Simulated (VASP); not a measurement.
# Fe (Im-3m) in VASP: a series of runs

Runs on Fe. Level: PBE. Tasks: single point.

Program: VASP 6.6.1. These are calculated values, not measurements. Logs are shortened: lines on timing, memory, paths and dates and some standing lists are left out, and cuts for length are marked.

## Step 1: The cell of the first run

It takes space group Im-3m (No. 229, cubic). Conventional cell: a = 2.890 Å, b = 2.890 Å, c = 2.890 Å, α = 90.00°, β = 90.00°, γ = 90.00°. Within 3.3 Å of Fe (site symmetry m-3m) lie 14 Fe at 2.50 to 2.89 Å.

## Step 2: Single point, PBE, collinear spin, ferromagnetic start

Contents of INCAR:

```
PREC = Accurate ; ENCUT = 600
EDIFF = 1E-6 ; ISMEAR = -1
SIGMA = 0.05 ; LREAL = F
LASPH = T ; NELM = 200
ALGO = Normal ; ISIF = 2
LWAVE = F ; LCHARG = T
ISPIN = 2 ; MAGMOM = 4
LORBIT = 11 ; LMAXMIX = 4
GGA = PE ; LELF = T
LVHAR = T ; NBANDS = 14
GGA_COMPAT = F
```

Contents of KPOINTS:

```
Automatic mesh
0
Gamma
  14 14 14
```

Contents of POSCAR:

```
Fe
1.0
   -1.4450000000      1.4450000000      1.4450000000
    1.4450000000     -1.4450000000      1.4450000000
    1.4450000000      1.4450000000     -1.4450000000
Fe
1
Direct
    0.0000000000      0.0000000000      0.0000000000
```

Potentials or basis: VASP PAW PBE potentials, release 64 (Fe).

The run is started by

```bash
$ cat potpaw_PBE.64/Fe/POTCAR > POTCAR
$ mpirun -np 1 vasp_std > vasp.out
```

OUTCAR:

```text
PREC = Accurate
   ENCUT = 600
   EDIFF = 1E-6
   ISMEAR = -1
   LREAL = F
   LASPH = T
   NELM = 200
   ISIF = 2
   ISPIN = 2
   LORBIT = 11
   GGA = PE

 ion  position               nearest neighbor table
   1  0.000  0.000  0.000-

  LATTYP: Found a body centered cubic cell.
 ALAT       =     2.8900000000

  Lattice vectors:

 A1 = (  -1.4450000000,   1.4450000000,   1.4450000000)
 A2 = (   1.4450000000,  -1.4450000000,   1.4450000000)
 A3 = (   1.4450000000,   1.4450000000,  -1.4450000000)

Analysis of symmetry for initial positions (statically):
=====================================================================
 Subroutine PRICEL returns:
 Original cell was already a primitive cell.

 Routine SETGRP: Setting up the symmetry group for a
 body centered cubic supercell.

 Subroutine GETGRP returns: Found 48 space group operations
 (whereof 48 operations were pure point group operations)
 out of a pool of 48 trial point group operations.

The static configuration has the point symmetry O_h .

Analysis of symmetry for dynamics (positions and initial velocities):
=====================================================================
 Subroutine PRICEL returns:
 Original cell was already a primitive cell.

 Routine SETGRP: Setting up the symmetry group for a
 body centered cubic supercell.

 Subroutine GETGRP returns: Found 48 space group operations
 (whereof 48 operations were pure point group operations)
 out of a pool of 48 trial point group operations.

The dynamic configuration has the point symmetry O_h .

Analysis of structural, dynamic, and magnetic symmetry:
=====================================================================
 Subroutine PRICEL returns:
 Original cell was already a primitive cell.

 Routine SETGRP: Setting up the symmetry group for a
 body centered cubic supercell.

 Subroutine GETGRP returns: Found 48 space group operations
 (whereof 48 operations were pure point group operations)
 out of a pool of 48 trial point group operations.

The overall configuration has the point symmetry O_h .

 Subroutine INISYM returns: Found 48 space group operations
 (whereof 48 operations are pure point group operations),
 and found     1 'primitive' translations

----------------------------------------------------------------------------------------

                                     Primitive cell

  volume of cell :      12.0688

  direct lattice vectors                    reciprocal lattice vectors
    -1.445000000  1.445000000  1.445000000     0.000000000  0.346020761  0.346020761
     1.445000000 -1.445000000  1.445000000     0.346020761  0.000000000  0.346020761
     1.445000000  1.445000000 -1.445000000     0.346020761  0.346020761  0.000000000

  length of vectors
     2.502813417  2.502813417  2.502813417     0.489347253  0.489347253  0.489347253

  position of ions in fractional coordinates (direct lattice)
     0.000000000  0.000000000  0.000000000

  ion indices of the primitive-cell ions
   primitive index   ion index
                 1           1

----------------------------------------------------------------------------------------

 KPOINTS: Automatic mesh

Automatic generation of k-mesh.
 Grid dimensions read from file:
 generate k-points for:   14   14   14

 Generating k-lattice:

  Cartesian coordinates                     Fractional coordinates (reciprocal lattice)
     0.000000000  0.024715769  0.024715769     0.071428571  0.000000000  0.000000000
     0.024715769  0.000000000  0.024715769     0.000000000  0.071428571  0.000000000
     0.024715769  0.024715769  0.000000000     0.000000000  0.000000000  0.071428571

  Length of vectors
     0.034953375  0.034953375  0.034953375

  Shift w.r.t. Gamma in fractional coordinates (k-lattice)
     0.000000000  0.000000000  0.000000000

 Subroutine IBZKPT returns following result:
 ===========================================

 Found    104 irreducible k-points:

 Following reciprocal coordinates:
            Coordinates               Weight
  0.000000  0.000000  0.000000      1.000000
  0.071429  0.000000  0.000000     12.000000
  0.142857  0.000000  0.000000     12.000000
  0.214286  0.000000  0.000000     12.000000
  0.285714  0.000000  0.000000     12.000000
  0.357143  0.000000  0.000000     12.000000
[... 16 lines left out ...]
  0.285714  0.285714  0.000000     24.000000
  0.357143  0.285714  0.000000     24.000000
 [... further k-points ...]
   k-points           NKPTS =    104   k-points in BZ     NKDIM =    104   number of bands    NBANDS=     14
   number of dos      NEDOS =    301   number of ions     NIONS =      1
   total plane-waves  NPLWV =   8000
   dimension x,y,z NGX =    20 NGY =   20 NGZ =   20
   dimension x,y,z NGXF=    40 NGYF=   40 NGZF=   40
   ions per type =               1
   NGX,Y,Z   is equivalent  to a cutoff of  13.28, 13.28, 13.28 a.u.
   NGXF,Y,Z  is equivalent  to a cutoff of  26.57, 26.57, 26.57 a.u.
 SYSTEM =  unknown system
   PREC   = accura    normal or accurate (medium, high low for compatibility)
   ISTART =      0    job   : 0-new  1-cont  2-samecut
   ICHARG =      2    charge: 1-file 2-atom 10-const
   ISPIN  =      2    spin polarized calculation?
   LNONCOLLINEAR =      F non collinear calculations
   LSORBIT =      F    spin-orbit coupling
   LASPH  =      T    aspherical Exc in radial PAW
   ENCUT  =  600.0 eV  44.10 Ry    6.64 a.u.   5.00  5.00  5.00*2*pi/ulx,y,z
   NELM   =    200;   NELMIN=  2; NELMDL= -5     # of ELM steps
   EDIFF  = 0.1E-05   stopping-criterion for ELM
   LREAL  =      F    real-space projection
   EDIFFG = 0.1E-04   stopping-criterion for IOM
   NSW    =      0    number of steps for IOM
   IBRION =     -1    ionic relax: 0-MD 1-quasi-New 2-CG
   NFREE  =      0    steps in history (QN), initial steepest desc. (CG)
   ISIF   =      2    stress and relaxation
   ISYM   =      2    0-nonsym 1-usesym 2-fastsym
   POTIM  = 0.5000    time-step for ionic-motion
   TEBEG  =    0.0;   TEEND  =   0.0 temperature during run
   PSTRESS=    0.0 pullay stress
   NELECT =       8.0000    total number of electrons
   NUPDOWN=      -1.0000    fix difference up-down
   EMIN   =  10.00;   EMAX   =-10.00  energy-range for DOS
   EFERMI =   0.00;   METHOD = LEGACY
   ISMEAR =    -1;   SIGMA  =   0.05  broadening in eV -4-tet -1-fermi 0-gaus
   EFERMI_NEDOS =   21; number of points for ismear=-14 and -15
   IALGO  =     38    algorithm
   IMIX   =      4    mixing-type and parameters
     AMIX     =   0.40;   BMIX     =  1.00
     AMIX_MAG =   1.60;   BMIX_MAG =  1.00
  volume/ion in A,a.u.               =      12.07        81.44
  Fermi-wavevector in a.u.,A,eV,Ry     =   1.427415  2.697424 27.722063  2.037514
  Thomas-Fermi vector in A             =   2.547587
   LORBIT       =     11    0 simple, 1 ext, 2 COOP (PROOUT), +10 PAW based schemes
   GGA     = PE    functional components
   LHFCALC =     F    Hartree Fock is set to
   AEXX    =    0.0000 exact exchange contribution
   IVDW    =     0    specifies the selected vdW correction
   LEPSILON=     F    determine dielectric tensor
   LRPA    =     F    only Hartree local field effects (RPA)
 spin polarized calculation
  energy-cutoff  :      600.00
  volume of cell :       12.07
 maximum number of plane-waves:       418
   NGX =  9   NGY =  9   NGZ =  9

 number of electron       7.9999995 magnetization       2.2916273

 Free energy of the ion-electron system (eV)
  ---------------------------------------------------
  ext. energy  EPLUGINS =         0.00000000
  ---------------------------------------------------
  free energy    TOTEN  =        -8.22300980 eV

  energy without entropy =       -8.21436920  energy(sigma->0) =       -8.21868950

 E-fermi :   5.1725     XC(G=0): -12.7756

 val. band max:        5.1722006018   @ k =   0.4286   0.0714   0.0714
 cond. band min:       5.1751308133   @ k =  -0.4286   0.5000   0.3571
 fundamental gap:      0.0029302115
 Fermi energy:         5.1725271712

 spin component 1

 k-point     1 :       0.0000    0.0000    0.0000
  band No.  band energies     occupation
      1      -2.8624      1.00000
      2       3.0158      1.00000
      3       3.0158      1.00000
      4       3.0158      1.00000
      5       4.1196      1.00000
      6       4.1196      1.00000
      7      29.6486      0.00000
      8      29.6486      0.00000
      9      29.6486      0.00000
     10      34.3527      0.00000
     11      34.3527      0.00000
     12      36.3258      0.00000
     13      36.3258      0.00000
     14      36.3259      0.00000
[... 375 lines left out ...]
 k-point    24 :       0.3571    0.2857    0.0000
  band No.  band energies     occupation
      1       1.6882      1.00000
      2       2.1614      1.00000
      3       2.4983      1.00000
      4       4.3012      1.00000
      5       4.4815      1.00000
      6      10.6067      0.00000
      7      12.3225      0.00000
      8      14.6075      0.00000
      9      23.5237      0.00000
     10      32.0033      0.00000
     11      33.5265      0.00000
     12      39.9107      0.00000
     13      43.3151      0.00000
     14      47.2136      0.00000

 [... further k-points ...]

 spin component 2

 k-point     1 :       0.0000    0.0000    0.0000
  band No.  band energies     occupation
      1      -2.6998      1.00000
      2       5.0343      0.94074
      3       5.0344      0.94060
      4       5.0344      0.94059
      5       6.9423      0.00000
      6       6.9424      0.00000
      7      29.3728      0.00000
      8      29.3728      0.00000
      9      29.3728      0.00000
     10      34.5263      0.00000
     11      34.5263      0.00000
     12      36.9976      0.00000
     13      36.9976      0.00000
     14      37.0029      0.00000
[... 375 lines left out ...]
 k-point    24 :       0.3571    0.2857    0.0000
  band No.  band energies     occupation
      1       3.2485      1.00000
      2       3.8070      1.00000
      3       4.0194      1.00000
      4       6.8859      0.00000
      5       7.0733      0.00000
      6      11.7511      0.00000
      7      13.4367      0.00000
      8      15.4741      0.00000
      9      24.0525      0.00000
     10      32.1509      0.00000
     11      33.6388      0.00000
     12      40.7554      0.00000
     13      43.7854      0.00000
     14      47.6467      0.00000

 [... further k-points ...]

------------------------ aborting loop because EDIFF is reached ----------------------------------------

  FORCE on cell =-STRESS in cart. coord.  units (eV):
  Direction    XX          YY          ZZ          XY          YZ          ZX
  --------------------------------------------------------------------------------------
  -------------------------------------------------------------------------------------
  Total       -0.7641321     -0.7641321     -0.7641321      0.0000000      0.0000000     -0.0000000
  in kB     -101.4414665   -101.4414665   -101.4414665      0.0000000      0.0000000     -0.0000000
  external PRESSURE =    -101.4414665 kB  Pullay stress =       0.0000000 kB

 VOLUME and BASIS-vectors are now :
 -----------------------------------------------------------------------------
  energy-cutoff  :      600.00
  volume of cell :       12.07
      direct lattice vectors                 reciprocal lattice vectors
    -1.445000000  1.445000000  1.445000000     0.000000000  0.346020761  0.346020761
     1.445000000 -1.445000000  1.445000000     0.346020761  0.000000000  0.346020761
     1.445000000  1.445000000 -1.445000000     0.346020761  0.346020761  0.000000000

 POSITION                                       TOTAL-FORCE (eV/Angst)
 -----------------------------------------------------------------------------------
      0.00000      0.00000      0.00000         0.000000      0.000000      0.000000
 -----------------------------------------------------------------------------------
    total drift:                                0.000000      0.000000      0.000000

  FREE ENERGIE OF THE ION-ELECTRON SYSTEM (eV)
  ---------------------------------------------------
  free  energy   TOTEN  =        -8.2230098011 eV

  energy  without entropy=       -8.2143692041  energy(sigma->0) =       -8.21868950

 total charge

# of ion       s       p       d       tot
------------------------------------------
    1        0.462   0.487   6.201   7.151

 magnetization (x)

# of ion       s       p       d       tot
------------------------------------------
    1       -0.014  -0.051   2.364   2.299
```

Wall time 33 s (1 thread of Intel Xeon 8481C, shared host); peak memory 0.16 GiB.

Results:

| Property | Result |
| --- | --- |
| Free energy | -8.2230 eV |
| Pressure | -10.1 GPa |
| Net moment | 2.29 μB per cell |
| Site moments | Fe +2.30 μB |
| Valence electrons inside the program's atomic spheres | Fe 7.15 |

Caveat: the cell stands under tension.

## Step 3: Single point, PBE, collinear spin, ferromagnetic start

Contents of INCAR:

```
PREC = Accurate
ENCUT = 600
EDIFF = 1E-6
ISMEAR = -1
SIGMA = 5E-4
LREAL = F
LASPH = T
NELM = 200
ALGO = Normal
ISIF = 2
LWAVE = F
LCHARG = F
ISPIN = 2
MAGMOM = 4
LORBIT = 11
LMAXMIX = 4
GGA = PE
NBANDS = 14
GGA_COMPAT = F
```

Contents of KPOINTS:

```
regular mesh
0
Gamma
  14 14 14
```

POSCAR is that of step 2.

Potentials or basis: VASP PAW PBE potentials, release 64 (Fe).

The run is started by

```bash
$ cat potpaw_PBE.64/Fe/POTCAR > POTCAR
$ mpirun -np 1 vasp_std > vasp.out
```

Wall time 32 s (1 thread of Intel Xeon 8481C, shared host); peak memory 0.15 GiB.

It converged, with:

```
Free energy                                           : -8.2184 eV
Pressure                                              : -11.3 GPa
Net moment                                            : 2.23 μB per cell
Site moments                                          : Fe +2.24 μB
Valence electrons inside the program's atomic spheres : Fe 7.15
```

Levels at points of the mesh, in eV from the Fermi level:
Spin up:
| k point | band 2 | band 3 | band 4 | band 5 | band 6 | band 7 | band 8 | band 9 |
| --- | --- | --- | --- | --- | --- | --- | --- | --- |
| (0.00, 0.00, 0.00) | -2.12 | -2.12 | -2.12 | -1.04 | -1.04 | 24.50 | 24.50 | 24.50 |
| (0.50, 0.00, 0.00) | -3.11 | -0.98 | -0.88 | 0.33 | 0.61 | 6.89 | 17.92 | 19.36 |
| (0.50, 0.50, 0.50) | -4.45 | 0.08 | 0.08 | 0.08 | 9.59 | 9.59 | 9.59 | 15.09 |
Spin down:
```
           k point  band 1  band 2  band 3  band 4  band 5  band 6  band 7
(0.00, 0.00, 0.00)   -7.86   -0.18   -0.18   -0.18    1.75    1.75   24.22
(0.50, 0.00, 0.00)   -3.24   -1.36    0.69    1.60    1.98    2.57    8.26
(0.50, 0.50, 0.50)   -2.58   -2.58    2.30    2.30    2.30    9.84    9.84
```

Caveat: the cell stands under tension.
